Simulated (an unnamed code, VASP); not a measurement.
**One calculation of RbCaZnC6N6, two programs**

```xyz
15
Lattice="0.0000 5.7489 5.7489 5.7489 0.0000 5.7489 5.7489 5.7489 0.0000" Properties=species:S:1:pos:R:3 pbc="T T T"
Rb    2.8745    2.8745    2.8745
Ca    5.7489    5.7489    5.7489
Zn    0.0000    0.0000    0.0000
C     2.1421    5.7489    5.7489
C     5.7489    9.3558    5.7489
C     5.7489    5.7489    9.3558
C     9.3558    5.7489    5.7489
C     5.7489    2.1421    5.7489
C     5.7489    5.7489    2.1421
N     3.3102    5.7489    5.7489
N     5.7489    8.1877    5.7489
N     5.7489    5.7489    8.1877
N     8.1877    5.7489    5.7489
N     5.7489    3.3102    5.7489
N     5.7489    5.7489    3.3102
```

Alike in both runs: functional PBE; k mesh 6 × 6 × 6; occupations gaussian, width 0.1 eV; no spin polarisation.

The unnamed code relaxed the structure, and its values are those at the end. VASP's run is a single point on that final structure, the one shown.

|  | VASP | unnamed code |
| --- | --- | --- |
| version | VASP 6.6.1 | unnamed code |
| potentials or method | VASP PAW PBE potentials, release 64 (Rb_sv, Ca_sv, Zn, C, N) | scalar-relativistic, plane waves, PAW |
| plane-wave cutoff (eV) | 520 | 420 |
| valence electrons in the cell | 85 | 85 |

VASP gave:

- pressure (GPa): 0.4
- rms of the force components (eV/Å): 0.208

Q: Estimate the unnamed code's values.

A: Pressure (GPa): 0.0; rms of the force components (eV/Å): 0.001.

Noted on VASP's run: the standard files for N, O and F lose accuracy on very short bonds.

Time and hardware:

- unnamed code: 101 s of wall time on 1 thread of an Intel Xeon Platinum 8488C (Sapphire Rapids), started by `dft run input.yaml --threads 1 --pin off --max-ram 2560MiB --backend cpu --events-out ev --progress --plain --runs-dir out`.

Each run was timed once on a shared host, so it is rough. The unnamed code's time covers its whole relaxation, of 4 steps. The unnamed code was a development build.
